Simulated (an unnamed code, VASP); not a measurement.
## TiPd3 in VASP and in the unnamed code

INCAR

```
SYSTEM = TiPd3
  PREC = Accurate
  ENCUT = 400
  EDIFF = 1E-8
  ISMEAR = -1
  SIGMA = 0.15
  LREAL = .FALSE.
  LASPH = .TRUE.
  NELM = 300
  ALGO = All
  ISIF = 2
  LWAVE = .FALSE.
  LCHARG = .FALSE.
  GGA = CA
  LEFG = .TRUE.
  NBANDS = 29
  GGA_COMPAT = .FALSE.
  ISEARCH = 1
  KPAR = 4
```

Contents of KPOINTS:

```
Automatic mesh
0
G
  12 12 12
  0 0 0
```

File POSCAR:

```
TiPd3
1.0
    3.8340184224      0.0000000000      0.0000000000
    0.0000000000      3.8340184224      0.0000000000
    0.0000000000      0.0000000000      3.8340184224
Ti Pd
1 3
Direct
    0.0000000000      0.0000000000      0.0000000000
    0.0000000000      0.5000000000      0.5000000000
    0.5000000000      0.0000000000      0.5000000000
    0.5000000000      0.5000000000      0.0000000000
```

Input for the unnamed code:

```yaml
crystal:
  lattice:
    - [3.8340184224, 0.0, 0.0]
    - [0.0, 3.8340184224, 0.0]
    - [0.0, 0.0, 3.8340184224]
  atoms:
    - { symbol: Ti, position: [0.0, 0.0, 0.0] }
    - { symbol: Pd, position: [0.0, 0.5, 0.5] }
    - { symbol: Pd, position: [0.5, 0.0, 0.5] }
    - { symbol: Pd, position: [0.5, 0.5, 0.0] }
basis:
  ecutwfc: 420
kpoints:
  mp_grid: { grid: [12, 12, 12] }
hamiltonian:
  xc: lda
scf:
  occupations: { method: fermi_dirac, width: 0.15 }
output:
  forces: true
  stress: true
  eigenvalues: true
  efg: {}
checkpoint:
  read: start.run
  write: ck
  compress: false
  write_wavefunctions: false
  write_every: 100000
```

Alike in both runs: task electric field gradients; functional LDA; k mesh 12 × 12 × 12; occupations fermi-dirac, width 0.15 eV; no spin polarisation.

|  | VASP | unnamed code |
| --- | --- | --- |
| version | VASP 6.6.1 | unnamed code |
| potentials or method | VASP PAW LDA potentials, release 64 (Ti_sv, Pd) | scalar-relativistic, plane waves, PAW |
| plane-wave cutoff (eV) | 400 | 420 |
| valence electrons in the cell | 42 | 66 |

The unnamed code gave:

- gap on the k mesh at the Fermi level (eV): none
- pressure (GPa): 0.0
- size of Vzz on the site where it differs most (V/Å²): 78.9

Problem. What did VASP give for the same quantities?

Solution. gap on the k mesh at the Fermi level (eV): none; pressure (GPa): -0.1; size of Vzz on the site where it differs most (V/Å²): 60.0.

LDA's correlation is that of Perdew and Zunger in VASP and of Perdew and Wang (1992) in the unnamed code. A gap of «none» marks a metal or a gap that the smearing closes. VASP's potentials hold 42 valence electrons a cell and the unnamed code's 66, so a difference there can come from the potentials and not from the codes.

Cost of the runs:

- unnamed code: 7.6 s of wall time on 1 thread of an Arm Neoverse V2, started by `dft run input.yaml --threads 1 --pin off --max-ram 3072MiB --backend cpu --events-out ev --progress --plain --runs-dir out`.

Each time is that of a single run on a shared host, so it is rough. A run may also have computed things that aren't shown. The unnamed code was a development build. These times show the scale of the cost.
